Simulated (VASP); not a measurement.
Here is a VASP 6.6.1 calculation.

Contents of POSCAR:

```
TiAl3
1.0
    3.9556712500      0.0000000000      0.0000000000
    0.0000000000      3.9556712500      0.0000000000
    0.0000000000      0.0000000000      3.9556712500
Ti Al
1 3
Direct
   -0.0291910137     -0.0291910137     -0.0291910137
    0.5000000000      0.5000000000      0.0000000000
    0.5000000000      0.0000000000      0.5000000000
    0.0000000000      0.5000000000      0.5000000000
```

File INCAR.step1:

```
SYSTEM = TiAl3
PREC = Accurate ; ENCUT = 520
ISMEAR = 0 ; SIGMA = 0.15
LREAL = .FALSE. ; LASPH = .TRUE.
NELM = 80 ; NBANDS = 18
GGA = PE ; ALGO = Normal
EDIFF = 1E-4 ; LWAVE = .TRUE.
LCHARG = .FALSE.
```

INCAR.step2

```
SYSTEM = TiAl3
PREC = Accurate ; ENCUT = 520
EDIFF = 1E-7 ; ISMEAR = 0
SIGMA = 0.15 ; LREAL = .FALSE.
LASPH = .TRUE. ; NELM = 80
ALGO = Normal ; ISIF = 2
LWAVE = .FALSE. ; LCHARG = .FALSE.
METAGGA = R2SCAN ; LMIXTAU = .TRUE.
NBANDS = 18 ; ISTART = 1
```

The input KPOINTS:

```
regular mesh
0
G
  12 12 12
  0 0 0
```

Potentials or basis: VASP PAW PBE potentials, release 64 (Ti_sv, Al).

The run is started by

```sh
$ cat potpaw_PBE.64/Ti_sv/POTCAR potpaw_PBE.64/Al/POTCAR > POTCAR
$ cp INCAR.step1 INCAR
$ mpirun -np 1 vasp_std > vasp.out
$ cp INCAR.step2 INCAR
$ mpirun -np 1 vasp_std > vasp.out
```

Question: Estimate the band gap on the k mesh.

Answer: Zero (an odd number of electrons rules out a gap without spin polarisation).

Question: What does it give for the largest force?

Answer: 2.068 eV/Å.

Stress tensor (GPa, compression positive):
```
1.30 0.62 0.62
0.62 1.30 0.62
0.62 0.62 1.30
```

Caveat: the cell differs from its parent crystal (atom 1 (Ti) moved -0.200 Å along Cartesian [1 1 1]); the PAW data sets were made with another functional, which shifts forces and pressure a little.

Timing: the r2SCAN single point behind this (4 atoms in its input) needed 9.3 min on one MPI rank of Intel Xeon 8259CL. The host was shared with other jobs.
